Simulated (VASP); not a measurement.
Crystal: NdTl2P3.

```
Nd Tl P
1.0
     6.23951    0.00000    0.00000
    -3.11976    5.40358    0.00000
     0.00000    0.00000    4.60839
Nd Tl P
1 2 3
Direct
  0.00000 0.00000 0.19263
  0.66667 0.33333 0.49615
  0.33333 0.66667 0.49615
  0.00000 0.50000 0.99502
  0.50000 0.00000 0.99502
  0.50000 0.50000 0.99502
```

The cell was generated, and may not be a known phase.

```yaml
Program: VASP 6.6.1
Task: relaxation of cell and atoms
Functional: PBE
Potentials_or_basis: VASP PAW PBE potentials, release 64 (Nd_3, Tl_d, P), 4f in core
Cutoff: 500 eV
k_mesh: 3 × 3 × 4
Occupations: gaussian, width 0.2 eV
Spin: no spin polarisation
```

At the start: pressure -1.4 GPa; volume 25.90 Å³/atom.

Problem. How do energy, volume and symmetry change on relaxing?

Solution. Over 20 steps the energy falls by 247.9 meV/atom and the volume is 27.03 Å³/atom (+4.4 %); space group P6mm (No. 183, to 0.1 Å) before and after.

Step by step:
```tsv
step	energy change (eV)	largest force (eV/Å)	pressure (GPa)	volume (Å³)
1	0.0000	1.0930	-1.45	155.38
2	-0.2129	1.1029	0.43	150.10
3	-0.5314	0.4061	6.54	137.37
4	-0.4766	0.4393	9.80	132.72
5	-0.5336	0.3695	7.37	136.08
6	-0.5855	0.3756	7.58	135.86
7	-0.6835	0.3891	8.40	135.12
8	-0.5882	0.7357	11.01	133.35
9	-0.6934	0.3960	9.14	134.56
10	-0.8061	0.3557	7.93	136.53
11	-1.0618	0.2456	4.79	142.57
12	-1.2948	0.2232	0.40	155.11
13	-1.3167	0.3434	-0.86	159.94
14	-1.3170	0.3729	-1.16	161.16
15	-1.3605	0.3331	-1.13	161.73
16	-1.4547	0.1731	-1.07	163.31
17	-1.4325	0.2923	-0.49	165.94
18	-1.4788	0.0074	-0.91	164.50
19	-1.4788	0.0066	-0.92	164.43
20	-1.4875	0.0700	-0.33	162.20
```

Final structure:
```
Nd Tl P
1.0
     5.62396    0.00000    0.00000
    -2.81198    4.87049    0.00000
     0.00000    0.00000    5.92155
Nd Tl P
1 2 3
Direct
  0.00000 0.00000 0.11970
  0.66667 0.33333 0.50806
  0.33333 0.66667 0.50806
  0.00000 0.50000 0.01139
  0.50000 0.00000 0.01139
  0.50000 0.50000 0.01139
```

Caveat: the k points lie up to 0.43 Å⁻¹ apart in the final cell, too coarse for converged energies and pressures of a metal; a cell axis changed by over 15 % at a fixed basis, so the end point is rough; the relaxation stopped at a loose force limit of 0.08 eV/Å, so its end isn't a converged minimum.

The PBE cell relaxation behind this (6 atoms in its input) took 14 min (wall time) on one MPI rank of Intel Xeon Platinum 8488C (Sapphire Rapids). Launch command: `mpirun -np 1 vasp_std > vasp.out`. The host was shared with other jobs.
